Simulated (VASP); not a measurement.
A run of VASP 6.6.1 is set up as follows.

Contents of POSCAR:

```
GaN
1.0
    3.1869310000      0.0000000000      0.0000000000
    1.5934655000      2.7599632061      0.0000000000
    1.5934655000      0.9199877354      2.6021182652
Ga N
1 1
Direct
    0.0000000000      0.0000000000      0.0000000000
    0.7500000000      0.7500000000      0.7500000000
```

File INCAR.step1:

```
SYSTEM = GaN
ALGO = Normal ; EDIFF = 1E-5
EDIFFG = -0.005 ; ENCUT = 660
GGA = PE ; GGA_COMPAT = .FALSE.
IBRION = 2 ; ISIF = 3
ISMEAR = 0 ; LASPH = .TRUE.
LCHARG = .FALSE. ; LREAL = .FALSE.
LWAVE = .TRUE. ; NELM = 120
NELMIN = 4 ; NSW = 100
PREC = Accurate ; SIGMA = 0.01
```

Contents of INCAR.step2:

```
SYSTEM = GaN
ALGO = Normal ; EDIFF = 1E-7
EDIFFG = -0.01 ; ENCUT = 660
GGA_COMPAT = .FALSE. ; IBRION = 2
ISIF = 3 ; ISMEAR = 0
ISTART = 1 ; LASPH = .TRUE.
LCHARG = .FALSE. ; LMIXTAU = .TRUE.
LREAL = .FALSE. ; LWAVE = .FALSE.
METAGGA = R2SCAN ; NELM = 120
NELMIN = 4 ; NSW = 80
PREC = Accurate ; SIGMA = 0.01
```

Contents of KPOINTS:

```
k-points
0
G
  7 7 7
  0 0 0
```

Potentials or basis: VASP PAW PBE potentials, release 64 (Ga_d, N).

Run with:

```bash
$ cat potpaw_PBE.64/Ga_d/POTCAR potpaw_PBE.64/N/POTCAR > POTCAR
$ cp INCAR.step1 INCAR
$ mpirun -np 1 vasp_std > vasp.out
$ cp INCAR.step2 INCAR
$ mpirun -np 1 vasp_std > vasp.out
```

Question: Predict the band gap on the k mesh.

Answer: 2.12 eV.

Final structure:
```xyz
2
Lattice="3.1869 0.0000 0.0000 1.5935 2.7600 0.0000 1.5935 0.9200 2.6021" Properties=species:S:1:pos:R:3 pbc="T T T"
Ga    0.0000    0.0000    0.0000
N     4.7804    2.7600    1.9516
```

Caveat: the relaxation stopped at its first step, so nothing moved.

Run time: the r2SCAN cell relaxation behind this (2 atoms in its input) needed 69 s (wall time) on one MPI rank of Intel Xeon 8481C. The host was shared, so the time is rough.
